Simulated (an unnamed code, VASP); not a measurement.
# One calculation of Al2SbP, two programs

INCAR

```
SYSTEM = Al2SbP
PREC = Accurate
ENCUT = 520
EDIFF = 1E-6
ISMEAR = 0
SIGMA = 0.01
LREAL = .FALSE.
LASPH = .TRUE.
NELM = 100
ALGO = Normal
ISIF = 2
LWAVE = .FALSE.
LCHARG = .FALSE.
GGA = PE
NBANDS = 16
```

Contents of KPOINTS:

```
regular mesh
0
G
  6 6 4
  0 0 0
```

Contents of POSCAR:

```
Al2SbP
1.0
    4.0979241360      0.0000000000      0.0000000000
    0.0000000000      4.0979241360      0.0000000000
    0.0000000000      0.0000000000      5.8097986491
P Al Sb
1 2 1
Direct
    0.0000000000      0.0000000000      0.0000000000
    0.0000000000      0.5000000000      0.7780084207
    0.5000000000      0.0000000000      0.2219915793
    0.5000000000      0.5000000000      0.5000000000
```

Input for the unnamed code:

```yaml
crystal:
  lattice:
    - [4.097924136, 0.0, 0.0]
    - [0.0, 4.097924136, 0.0]
    - [0.0, 0.0, 5.8097986491]
  atoms:
    - { symbol: P, position: [0.0, 0.0, 0.0] }
    - { symbol: Al, position: [0.0, 0.5, 0.7780084207] }
    - { symbol: Sb, position: [0.5, 0.5, 0.5] }
    - { symbol: Al, position: [0.5, 0.0, 0.2219915793] }
kpoints:
  mp_grid: { grid: [6, 6, 4] }
hamiltonian:
  xc: pbe
scf:
  occupations: { method: fixed }
  n_extra_bands: 5
output:
  forces: true
  stress: true
  eigenvalues: true
```

Alike in both runs: task single point; functional PBE; k mesh 6 × 6 × 4; no spin polarisation.

|  | VASP | unnamed code |
| --- | --- | --- |
| version | VASP 6.6.1 | unnamed code |
| potentials or method | VASP PAW PBE potentials, release 64 (P, Al, Sb) | plane waves, PAW |
| plane-wave cutoff (eV) | 520 | 420 |
| occupations | gaussian, width 0.01 eV | fixed |
| valence electrons in the cell | 16 | 26 |

VASP gave:

* gap on the k mesh at the Fermi level (eV): 0.63
* pressure (GPa): 2.2
* rms of the force components (eV/Å): 0.036

Task: Estimate the unnamed code's values.

Result: gap on the k mesh at the Fermi level (eV): 0.64; pressure (GPa): 2.1; rms of the force components (eV/Å): 0.019.

VASP's potentials hold 16 valence electrons a cell and the unnamed code's 26, so a difference there can come from the potentials and not from the codes.

Neither program's run includes spin-orbit coupling.

How long it took:

- unnamed code: 2.4 s of wall time on 2 threads of an Arm Neoverse V2, started by `dft run input.yaml --threads 2 --pin off --max-ram 2764MiB --backend cpu --events-out ev --progress --plain --runs-dir out`.

Each run was timed once on a host shared with other jobs, which can slow it. A run may also have computed things that aren't shown. The unnamed code was a development build. These times show the scale of the cost.
